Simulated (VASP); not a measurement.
A run of VASP 6.6.1:

File POSCAR:

```
KNaF2
1.0
    1.7391397359      1.0040927948      5.8155052420
   -1.7391397359      1.0040927948      5.8155052420
    0.0000000000     -2.0081855893      5.8155052421
Na K F
1 1 2
Direct
    1.0000000000      0.0000000000      0.0000000000
    0.5000000000      0.5000000000      0.5000000000
    0.2610994597      0.2610994597      0.2610994597
    0.7389005403      0.7389005403      0.7389005403
```

Contents of INCAR.step1:

```
PREC     = Accurate       # precision mode
ENCUT    = 500            # plane-wave cutoff, eV
EDIFF    = 1E-8           # SCF threshold, eV
ISMEAR   = 0              # smearing method
SIGMA    = 0.01           # smearing width, eV
LREAL    = False          # projectors in reciprocal space
LASPH    = True           # aspherical terms in the spheres
NELM     = 100            # most SCF steps
ALGO     = Normal         # electronic algorithm
LWAVE    = True           # write WAVECAR
LCHARG   = False          # write CHGCAR
```

Contents of INCAR.step2:

```
PREC     = Accurate       # precision mode
ENCUT    = 500            # plane-wave cutoff, eV
EDIFF    = 1E-8           # SCF threshold, eV
ISMEAR   = 0              # smearing method
SIGMA    = 0.01           # smearing width, eV
LREAL    = False          # projectors in reciprocal space
LASPH    = True           # aspherical terms in the spheres
NELM     = 1              # most SCF steps
ALGO     = Exact          # electronic algorithm
LWAVE    = True           # write WAVECAR
LCHARG   = False          # write CHGCAR
NBANDS   = 245            # bands
LOPTICS  = True           # frequency-dependent dielectric function
ISTART   = 1
```

The input INCAR.step3:

```
PREC     = Accurate       # precision mode
ENCUT    = 500            # plane-wave cutoff, eV
EDIFF    = 1E-8           # SCF threshold, eV
ISMEAR   = 0              # smearing method
SIGMA    = 0.01           # smearing width, eV
LREAL    = False          # projectors in reciprocal space
LASPH    = True           # aspherical terms in the spheres
ALGO     = EVGW0          # electronic algorithm
LWAVE    = False          # write WAVECAR
LCHARG   = False          # write CHGCAR
NELMGW   = 1            
NBANDS   = 245            # bands
ENCUTGW  = 140.0          # cutoff of the response function
NOMEGA   = 96             # frequency points
PRECFOCK = Fast         
ISTART   = 1            
NBANDSGW = 24           
OMEGAMAX = 20
```

File KPOINTS:

```
Automatic mesh
0
Gamma
  4 4 4
```

Potentials or basis: VASP PAW LDA potentials, release 64 (Na_sv_GW, K_sv_GW, F_GW).

Command:

```console
$ cat potpaw_LDA.64/Na_sv_GW/POTCAR potpaw_LDA.64/K_sv_GW/POTCAR potpaw_LDA.64/F_GW/POTCAR > POTCAR
$ cp INCAR.step1 INCAR
$ mpirun -np 1 vasp_std > vasp.out
$ cp INCAR.step2 INCAR
$ mpirun -np 1 vasp_std > vasp.out
$ cp INCAR.step3 INCAR
$ mpirun -np 1 vasp_std > vasp.out
```

Hardware: 1 thread of Intel(R) Xeon(R) 6975P-C (Granite Rapids) (shared host).

Q: How long does it take, and how much memory?

A: Wall time 16 min on 1 thread of Intel(R) Xeon(R) 6975P-C (Granite Rapids), with other jobs on the host, peak memory 0.99 GiB. Counts: k points 13.
